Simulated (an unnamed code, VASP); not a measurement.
**GaSb4 in VASP and in the unnamed code**

INCAR

```
ALGO = Normal
EDIFF = 1E-7
ENCUT = 520
GGA = PE
ISIF = 2
ISMEAR = 0
LASPH = True
LCHARG = False
LREAL = False
LWAVE = False
NBANDS = 24
NELM = 60
PREC = Accurate
SIGMA = 0.1
```

Contents of KPOINTS:

```
k-points
0
Gamma
  4 4 4
```

POSCAR

```
GaSb4
1.0
   -3.2859233400      3.2859233400      3.2859233400
    3.2859233400     -3.2859233400      3.2859233400
    3.2859233400      3.2859233400     -3.2859233400
Ga Sb
1 4
Direct
    0.0000000000      0.0000000000      0.0000000000
    0.0000000000      0.0000000000      0.5000000000
    0.0000000000      0.5000000000      0.0000000000
    0.5000000000      0.0000000000      0.0000000000
    0.5000000000      0.5000000000      0.5000000000
```

Input for the unnamed code:

```yaml
crystal:
  lattice:
    - [-3.28592334, 3.28592334, 3.28592334]
    - [3.28592334, -3.28592334, 3.28592334]
    - [3.28592334, 3.28592334, -3.28592334]
  atoms:
    - { symbol: Ga, position: [0.0, 0.0, 0.0] }
    - { symbol: Sb, position: [0.0, 0.0, 0.5] }
    - { symbol: Sb, position: [0.0, 0.5, 0.0] }
    - { symbol: Sb, position: [0.5, 0.0, 0.0] }
    - { symbol: Sb, position: [0.5, 0.5, 0.5] }
basis:
  ecutwfc: 420
kpoints:
  mp_grid: { grid: [4, 4, 4] }
hamiltonian:
  xc: pbe
scf:
  occupations: { method: gaussian, width: 0.1 }
  lower_state_search: "off"
output:
  forces: true
  stress: true
  eigenvalues: true
```

Change from the starting cell: species swapped into the CrGa4 type (Im-3m, No. 229).

Alike in both runs: task single point; functional PBE; k mesh 4 × 4 × 4; occupations gaussian, width 0.1 eV; no spin polarisation.

```csv
,VASP,unnamed code
version,VASP 6.6.1,unnamed code
potentials or method,"VASP PAW PBE potentials, release 64 (Ga_d, Sb)","scalar-relativistic, plane waves, PAW"
plane-wave cutoff (eV),520,420
valence electrons in the cell,33,73
```

```csv
,VASP,unnamed code,unnamed code less VASP
gap on the k mesh at the Fermi level (eV),none,none,-
pressure (GPa),2.8,2.8,+0.01
```

A gap of «none» marks a metal or a gap that the smearing closes. VASP's potentials hold 33 valence electrons a cell and the unnamed code's 73, so a difference there can come from the potentials and not from the codes.

Neither program's run includes spin-orbit coupling.

Cost of the runs:

|  | VASP | unnamed code |
| --- | --- | --- |
| wall time | not given | 6.8 s |
| run on | 1 core | 1 thread |
| processor | Intel Xeon Platinum 8259CL (Skylake/Cascade Lake) | Intel Xeon at 2.5 GHz (Skylake/Cascade Lake) |
| launch command | `mpirun -np 1 vasp_std > vasp.out` | `dft run input.yaml --threads 1 --pin off --max-ram 2560MiB --backend cpu --events-out ev --progress --plain --runs-dir out` |

Each time is that of a single run on a shared host, so it is rough. A run may also have computed things that aren't shown. The unnamed code was a development build. These times show the scale of the cost.
